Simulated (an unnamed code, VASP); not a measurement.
## NaH: VASP beside the unnamed code

```
CELL_PARAMETERS angstrom
0.00000 2.39751 2.39751
2.39751 0.00000 2.39751
2.39751 2.39751 0.00000
ATOMIC_POSITIONS crystal
Na 0.00000 0.00000 0.00000
H 0.50000 0.50000 0.50000
```

Alike in both runs: task single point; functional HSE06; k mesh 4 × 4 × 4; no spin polarisation.

|  | VASP | unnamed code |
| --- | --- | --- |
| version | VASP 6.6.1 | unnamed code |
| potentials or method | VASP PAW PBE potentials, release 64 (Na_pv, H) | plane waves |
| plane-wave cutoff (eV) | 520 | 420 |
| occupations | gaussian, width 0.01 eV | fixed |
| valence electrons in the cell | 8 | 10 |

```tsv
	VASP	unnamed code	unnamed code less VASP
gap on the k mesh at the Fermi level (eV)	4.85	4.85	+0.003
pressure (GPa)	0.2	0.2	-0.01
```

VASP's potentials hold 8 valence electrons a cell and the unnamed code's 10, so a difference there can come from the potentials and not from the codes. The unnamed code's warnings: stress exchange threshold loose, stress scf threshold loose.

The k mesh is coarse, so the values compare programs but aren't converged.

Time and hardware:

- unnamed code: 2.2 s of wall time on 4 threads (processor not recorded), started by `dft run input.yaml --threads 4 --pin off --max-ram 3686MiB --backend cpu --events-out ev --progress --plain --runs-dir out`.

Each run was timed once on a host shared with other jobs, which can slow it. A run may also have computed things that aren't shown. The unnamed code was a development build. These times show the scale of the cost.
